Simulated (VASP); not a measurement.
# H3WCl4 (P-43m) in VASP: single point with PBE

Aim: the single point of H3WCl4 with PBE.

Program: VASP 6.6.1. These are calculated values, not measurements. Logs are shortened: lines on timing, memory, paths and dates and some standing lists are left out, and cuts for length are marked.

**1. The cell of the first run**

The structure is cubic, space group P-43m (No. 215). Conventional cell: a = 4.941 Å, b = 4.941 Å, c = 4.941 Å, α = 90.00°, β = 90.00°, γ = 90.00°. Within 3.0 Å of H (site symmetry -42m) lie 4 Cl at 2.23 Å and 2 W at 2.47 Å. Within 3.1 Å of W (site symmetry -43m) lie 4 Cl at 2.38 Å and 6 H at 2.47 Å. Cl (site symmetry 3m) has 3 H at 2.23 Å and 1 W at 2.38 Å and 3 Cl at 3.09 Å within 3.1 Å.

**2. Single point, PBE**

File INCAR:

```
PREC = Accurate
ENCUT = 500
EDIFF = 1E-6
ISMEAR = 0
SIGMA = 0.2
LREAL = False
LASPH = True
NELM = 120
ALGO = Normal
ISIF = 2
LWAVE = False
LCHARG = False
GGA = PE
NBANDS = 32
GGA_COMPAT = False
```

File KPOINTS:

```
regular mesh
0
Gamma
  3 3 3
```

File POSCAR:

```
H3WCl4
1.0
    4.9405307791      0.0000000000      0.0000000000
    0.0000000000      4.9405307791      0.0000000000
    0.0000000000      0.0000000000      4.9405307791
H W Cl
3 1 4
Direct
    0.0000000000      0.5000000000      0.0000000000
    0.5000000000      0.0000000000      0.0000000000
    0.0000000000      0.0000000000      0.5000000000
    0.0000000000      0.0000000000      0.0000000000
    0.2785946693      0.7214053307      0.7214053307
    0.7214053307      0.7214053307      0.2785946693
    0.7214053307      0.2785946693      0.7214053307
    0.2785946693      0.2785946693      0.2785946693
```

Potentials or basis: VASP PAW PBE potentials, release 64 (H, W_sv, Cl).

Launch:

```console
cat potpaw_PBE.64/H/POTCAR potpaw_PBE.64/W_sv/POTCAR potpaw_PBE.64/Cl/POTCAR > POTCAR
mpirun -np 1 vasp_std > vasp.out
```

OUTCAR:

```text
PREC = Accurate
   ENCUT = 500
   EDIFF = 1E-6
   ISMEAR = 0
   LREAL = False
   LASPH = True
   NELM = 120
   ISIF = 2
   GGA = PE

 ion  position               nearest neighbor table
   1  0.000  0.500  0.000-
   2  0.500  0.000  0.000-
   3  0.000  0.000  0.500-
   4  0.000  0.000  0.000-   5 2.38   6 2.38   7 2.38   8 2.38
   5  0.279  0.721  0.721-   4 2.38
   6  0.721  0.721  0.279-   4 2.38
   7  0.721  0.279  0.721-   4 2.38
   8  0.279  0.279  0.279-   4 2.38

  LATTYP: Found a simple cubic cell.
 ALAT       =     4.9405307791

  Lattice vectors:

 A1 = (   4.9405307791,   0.0000000000,   0.0000000000)
 A2 = (   0.0000000000,   4.9405307791,   0.0000000000)
 A3 = (   0.0000000000,   0.0000000000,   4.9405307791)

Analysis of symmetry for initial positions (statically):
=====================================================================
 Subroutine PRICEL returns:
 Original cell was already a primitive cell.

 Routine SETGRP: Setting up the symmetry group for a
 simple cubic supercell.

 Subroutine GETGRP returns: Found 24 space group operations
 (whereof 24 operations were pure point group operations)
 out of a pool of 48 trial point group operations.

The static configuration has the point symmetry T_d .

Analysis of symmetry for dynamics (positions and initial velocities):
=====================================================================
 Subroutine PRICEL returns:
 Original cell was already a primitive cell.

 Routine SETGRP: Setting up the symmetry group for a
 simple cubic supercell.

 Subroutine GETGRP returns: Found 24 space group operations
 (whereof 24 operations were pure point group operations)
 out of a pool of 48 trial point group operations.

The dynamic configuration has the point symmetry T_d .

 Subroutine INISYM returns: Found 24 space group operations
 (whereof 24 operations are pure point group operations),
 and found     1 'primitive' translations

----------------------------------------------------------------------------------------

                                     Primitive cell

  volume of cell :     120.5926

  direct lattice vectors                    reciprocal lattice vectors
     4.940530779  0.000000000  0.000000000     0.202407402  0.000000000  0.000000000
     0.000000000  4.940530779  0.000000000     0.000000000  0.202407402  0.000000000
     0.000000000  0.000000000  4.940530779     0.000000000  0.000000000  0.202407402

  length of vectors
     4.940530779  4.940530779  4.940530779     0.202407402  0.202407402  0.202407402

  position of ions in fractional coordinates (direct lattice)
     0.000000000  0.500000000  0.000000000
     0.500000000  0.000000000  0.000000000
     0.000000000  0.000000000  0.500000000
     0.000000000  0.000000000  0.000000000
     0.278594669  0.721405331  0.721405331
     0.721405331  0.721405331  0.278594669
     0.721405331  0.278594669  0.721405331
     0.278594669  0.278594669  0.278594669

  ion indices of the primitive-cell ions
   primitive index   ion index
                 1           1
                 2           2
                 3           3
                 4           4
                 5           5
                 6           6
                 7           7
                 8           8

----------------------------------------------------------------------------------------

 KPOINTS: regular mesh

Automatic generation of k-mesh.
 Grid dimensions read from file:
 generate k-points for:    3    3    3

 Generating k-lattice:

  Cartesian coordinates                     Fractional coordinates (reciprocal lattice)
     0.067469134  0.000000000  0.000000000     0.333333333  0.000000000  0.000000000
     0.000000000  0.067469134  0.000000000     0.000000000  0.333333333  0.000000000
     0.000000000  0.000000000  0.067469134     0.000000000  0.000000000  0.333333333

  Length of vectors
     0.067469134  0.067469134  0.067469134

  Shift w.r.t. Gamma in fractional coordinates (k-lattice)
     0.000000000  0.000000000  0.000000000

 Subroutine IBZKPT returns following result:
 ===========================================

 Found      4 irreducible k-points:

 Following reciprocal coordinates:
            Coordinates               Weight
  0.000000  0.000000  0.000000      1.000000
  0.333333  0.000000  0.000000      6.000000
  0.333333  0.333333  0.000000     12.000000
  0.333333  0.333333  0.333333      8.000000
   k-points           NKPTS =      4   k-points in BZ     NKDIM =      4   number of bands    NBANDS=     32
   number of dos      NEDOS =    301   number of ions     NIONS =      8
   total plane-waves  NPLWV =  46656
   dimension x,y,z NGX =    36 NGY =   36 NGZ =   36
   dimension x,y,z NGXF=    72 NGYF=   72 NGZF=   72
   ions per type =               3   1   4
   NGX,Y,Z   is equivalent  to a cutoff of  12.11, 12.11, 12.11 a.u.
   NGXF,Y,Z  is equivalent  to a cutoff of  24.23, 24.23, 24.23 a.u.
 SYSTEM =  unknown system
   PREC   = accura    normal or accurate (medium, high low for compatibility)
   ISTART =      0    job   : 0-new  1-cont  2-samecut
   ICHARG =      2    charge: 1-file 2-atom 10-const
   ISPIN  =      1    spin polarized calculation?
   LNONCOLLINEAR =      F non collinear calculations
   LSORBIT =      F    spin-orbit coupling
   LASPH  =      T    aspherical Exc in radial PAW
   ENCUT  =  500.0 eV  36.75 Ry    6.06 a.u.   9.01  9.01  9.01*2*pi/ulx,y,z
   NELM   =    120;   NELMIN=  2; NELMDL= -5     # of ELM steps
   EDIFF  = 0.1E-05   stopping-criterion for ELM
   LREAL  =      F    real-space projection
   EDIFFG = 0.1E-04   stopping-criterion for IOM
   NSW    =      0    number of steps for IOM
   IBRION =     -1    ionic relax: 0-MD 1-quasi-New 2-CG
   NFREE  =      0    steps in history (QN), initial steepest desc. (CG)
   ISIF   =      2    stress and relaxation
   ISYM   =      2    0-nonsym 1-usesym 2-fastsym
   POTIM  = 0.5000    time-step for ionic-motion
   TEBEG  =    0.0;   TEEND  =   0.0 temperature during run
   PSTRESS=    0.0 pullay stress
   NELECT =      45.0000    total number of electrons
   NUPDOWN=      -1.0000    fix difference up-down
   EMIN   =  10.00;   EMAX   =-10.00  energy-range for DOS
   EFERMI =   0.00;   METHOD = LEGACY
   ISMEAR =     0;   SIGMA  =   0.20  broadening in eV -4-tet -1-fermi 0-gaus
   EFERMI_NEDOS =   21; number of points for ismear=-14 and -15
   IALGO  =     38    algorithm
   IMIX   =      4    mixing-type and parameters
     AMIX     =   0.40;   BMIX     =  1.00
     AMIX_MAG =   1.60;   BMIX_MAG =  1.00
  volume/ion in A,a.u.               =      15.07       101.72
  Fermi-wavevector in a.u.,A,eV,Ry     =   1.178615  2.227260 18.900315  1.389134
  Thomas-Fermi vector in A             =   2.314941
   LORBIT       =      0    0 simple, 1 ext, 2 COOP (PROOUT), +10 PAW based schemes
   GGA     = PE    functional components
   LHFCALC =     F    Hartree Fock is set to
   AEXX    =    0.0000 exact exchange contribution
   IVDW    =     0    specifies the selected vdW correction
   LEPSILON=     F    determine dielectric tensor
   LRPA    =     F    only Hartree local field effects (RPA)
 non-spin polarized calculation
 Gauss-broadening in eV      SIGMA  =   0.20
  energy-cutoff  :      500.00
  volume of cell :      120.59
 maximum number of plane-waves:      3085
   NGX = 19   NGY = 19   NGZ = 19

 number of electron      45.0000023 magnetization

 Free energy of the ion-electron system (eV)
  ---------------------------------------------------
  ext. energy  EPLUGINS =         0.00000000
  ---------------------------------------------------
  free energy    TOTEN  =       -24.94043390 eV

  energy without entropy =      -24.84354228  energy(sigma->0) =      -24.89198809

 E-fermi :   4.4174     XC(G=0):  -9.6823

 val. band max:        4.1973008973   @ k =   0.3333   0.3333   0.0000
 cond. band min:       4.4664559331   @ k =   0.3333   0.3333   0.0000
 fundamental gap:      0.2691550358
 Fermi energy:         4.4173681716

 k-point     1 :       0.0000    0.0000    0.0000
  band No.  band energies     occupation
      1     -70.8958      2.00000
      2     -35.0843      2.00000
      3     -35.0843      2.00000
      4     -35.0843      2.00000
      5     -12.8279      2.00000
      6     -11.4981      2.00000
[... 24 lines left out ...]
     31      10.2390      0.00000
     32      10.2390      0.00000

 k-point     2 :       0.3333    0.0000    0.0000
  band No.  band energies     occupation
      1     -70.8958      2.00000
      2     -35.0851      2.00000
      3     -35.0842      2.00000
      4     -35.0842      2.00000
      5     -12.5391      2.00000
      6     -11.8618      2.00000
[... 24 lines left out ...]
     31      11.0145      0.00000
     32      11.0145      0.00000

 k-point     3 :       0.3333    0.3333    0.0000
  band No.  band energies     occupation
      1     -70.8958      2.00000
      2     -35.0851      2.00000
      3     -35.0851      2.00000
      4     -35.0841      2.00000
      5     -12.3102      2.00000
      6     -11.8029      2.00000
[... 24 lines left out ...]
     31      11.7450      0.00000
     32      11.9567      0.00000

 k-point     4 :       0.3333    0.3333    0.3333
  band No.  band energies     occupation
      1     -70.8958      2.00000
      2     -35.0850      2.00000
      3     -35.0850      2.00000
      4     -35.0850      2.00000
      5     -12.1470      2.00000
      6     -11.7954      2.00000
[... 24 lines left out ...]
     31      12.4109      0.00000
     32      12.4109      0.00000

------------------------ aborting loop because EDIFF is reached ----------------------------------------

  FORCE on cell =-STRESS in cart. coord.  units (eV):
  Direction    XX          YY          ZZ          XY          YZ          ZX
  --------------------------------------------------------------------------------------
  -------------------------------------------------------------------------------------
  Total        0.1655555      0.1655555      0.1655555      0.0000000      0.0000000     -0.0000000
  in kB        2.1995470      2.1995470      2.1995470      0.0000000      0.0000000     -0.0000000
  external PRESSURE =       2.1995470 kB  Pullay stress =       0.0000000 kB

 VOLUME and BASIS-vectors are now :
 -----------------------------------------------------------------------------
  energy-cutoff  :      500.00
  volume of cell :      120.59
      direct lattice vectors                 reciprocal lattice vectors
     4.940530779  0.000000000  0.000000000     0.202407402  0.000000000  0.000000000
     0.000000000  4.940530779  0.000000000     0.000000000  0.202407402  0.000000000
     0.000000000  0.000000000  4.940530779     0.000000000  0.000000000  0.202407402

 POSITION                                       TOTAL-FORCE (eV/Angst)
 -----------------------------------------------------------------------------------
      0.00000      2.47027      0.00000        -0.000000     -0.000000      0.000000
      2.47027      0.00000      0.00000        -0.000000     -0.000000     -0.000000
      0.00000      0.00000      2.47027        -0.000000     -0.000000      0.000000
      0.00000      0.00000      0.00000        -0.000000     -0.000000     -0.000000
      1.37641      3.56413      3.56413         0.058093     -0.058093     -0.058093
      3.56413      3.56413      1.37641        -0.058093     -0.058093      0.058093
      3.56413      1.37641      3.56413        -0.058093      0.058093     -0.058093
      1.37641      1.37641      1.37641         0.058093      0.058093      0.058093
 -----------------------------------------------------------------------------------
    total drift:                                0.000000      0.000000     -0.000000

  FREE ENERGIE OF THE ION-ELECTRON SYSTEM (eV)
  ---------------------------------------------------
  free  energy   TOTEN  =       -24.9404339014 eV

  energy  without entropy=      -24.8435422809  energy(sigma->0) =      -24.89198809
```

Wall time 32 s (1 thread of Intel Xeon (Emerald Rapids), shared host); peak memory 0.2 GiB.

What came out:

```
Free energy            : -24.9404 eV
Pressure               : 0.2 GPa
Largest force          : 0.101 eV/Å
Band gap on the k mesh : zero (an odd number of electrons rules out a gap without spin polarisation)
```

Forces in eV/Å, atoms in the order of the input:
```
H    0.000  0.000  0.000
H    0.000  0.000  0.000
H    0.000  0.000  0.000
W    0.000  0.000  0.000
Cl   0.058 -0.058 -0.058
Cl  -0.058 -0.058  0.058
Cl  -0.058  0.058 -0.058
Cl   0.058  0.058  0.058
```

Caveat: the k points lie up to 0.42 Å⁻¹ apart, too coarse for converged energies and pressures of a metal; spin-orbit coupling is left out, which moves the levels of the heavy elements; an odd number of electrons without spin polarisation forces a metal; a magnetic or distorted state may lie lower.

The gap in the log of VASP goes by the Fermi energy; the results here count the filled bands.